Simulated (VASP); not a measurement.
# B18N17 (a cell with a defect): single point with PBE

System: B18N17 (a cell with a defect).

```
B N
1.0
     7.46503    0.00000    0.00000
    -3.73252    6.46491    0.00000
     0.00000    0.00000    6.49548
B N
18 17
Direct
  0.11104 0.20438 0.26954
  0.21761 0.12691 0.76225
  0.11271 0.54250 0.23280
  0.21845 0.45932 0.74736
  0.10842 0.86514 0.25781
  0.21899 0.79376 0.75543
  0.41761 0.14710 0.27531
  0.55146 0.12581 0.75982
  0.42243 0.57326 0.25901
  0.54615 0.45653 0.79632
  0.45028 0.87824 0.23691
  0.55205 0.79367 0.75840
  0.79233 0.21789 0.21488
  0.88565 0.12658 0.74469
  0.83764 0.57721 0.08831
  0.88854 0.45544 0.76945
  0.79120 0.88048 0.22628
  0.88865 0.79960 0.78690
  0.10776 0.23752 0.74851
  0.21761 0.09055 0.29625
  0.10704 0.57071 0.74448
  0.22350 0.42633 0.26420
  0.10732 0.90380 0.76665
  0.22935 0.76501 0.24407
  0.44102 0.23759 0.77714
  0.56821 0.10574 0.23492
  0.44267 0.57037 0.76504
  0.44129 0.90392 0.75151
  0.56827 0.77146 0.23557
  0.77386 0.23755 0.74545
  0.89509 0.10092 0.24308
  0.77816 0.56906 0.85514
  0.89832 0.43602 0.17777
  0.77457 0.90277 0.76103
  0.89345 0.76243 0.20620
```

* Program: VASP 6.6.1
* Task: single point
* Functional: PBE
* Potentials or basis: VASP PAW PBE potentials, release 64 (B, N)
* Cutoff: 520 eV
* k mesh: 1 × 1 × 1, shifted
* Occupations: fermi-dirac, width 0.01 eV
* Spin: no spin polarisation

* Largest force: 0.279 eV/Å

Forces on the atoms (eV/Å):
```
B   -0.131  0.159 -0.014
B    0.127 -0.092 -0.063
B   -0.209  0.128 -0.006
B    0.242 -0.094  0.046
B   -0.132  0.036 -0.024
B    0.207 -0.141 -0.013
B   -0.106  0.063 -0.024
B    0.195 -0.116 -0.018
B   -0.131  0.015  0.021
B    0.125 -0.080  0.018
B   -0.165  0.098  0.043
B    0.185 -0.118  0.018
B   -0.202  0.107 -0.019
B    0.215 -0.177  0.022
B   -0.065  0.071 -0.083
B    0.153 -0.076 -0.091
B   -0.107  0.111 -0.017
B    0.115 -0.088  0.025
N   -0.141  0.059 -0.023
N    0.098  0.195 -0.075
N   -0.167  0.105  0.057
N    0.162 -0.030  0.130
N   -0.114  0.023 -0.029
N    0.102 -0.046  0.036
N   -0.066  0.091 -0.020
N    0.050 -0.101  0.002
N   -0.167 -0.036 -0.026
N   -0.220  0.087 -0.002
N    0.135 -0.186  0.007
N   -0.178  0.057  0.057
N    0.173 -0.132 -0.033
N   -0.049  0.005  0.043
N    0.086 -0.056  0.080
N   -0.077  0.146 -0.028
N    0.055  0.013  0.002
```

Levels at points of the mesh, in eV from the Fermi level:
```csv
k point,band 65,band 66,band 67,band 68,band 69,band 70,band 71,band 72
"(0.25, 0.25, 0.25)",-1.18,-0.71,-0.61,-0.24,1.38,3.15,3.41,3.83
```

It took 5.2 min on 1 thread of Intel Xeon 8481C, with other jobs on the host, peak memory 0.42 GiB.

Caveat: the cell carries a net charge on a neutralising background, which shifts energy and pressure; the cell is charged against a uniform background, so pressure and absolute levels hang on convention.
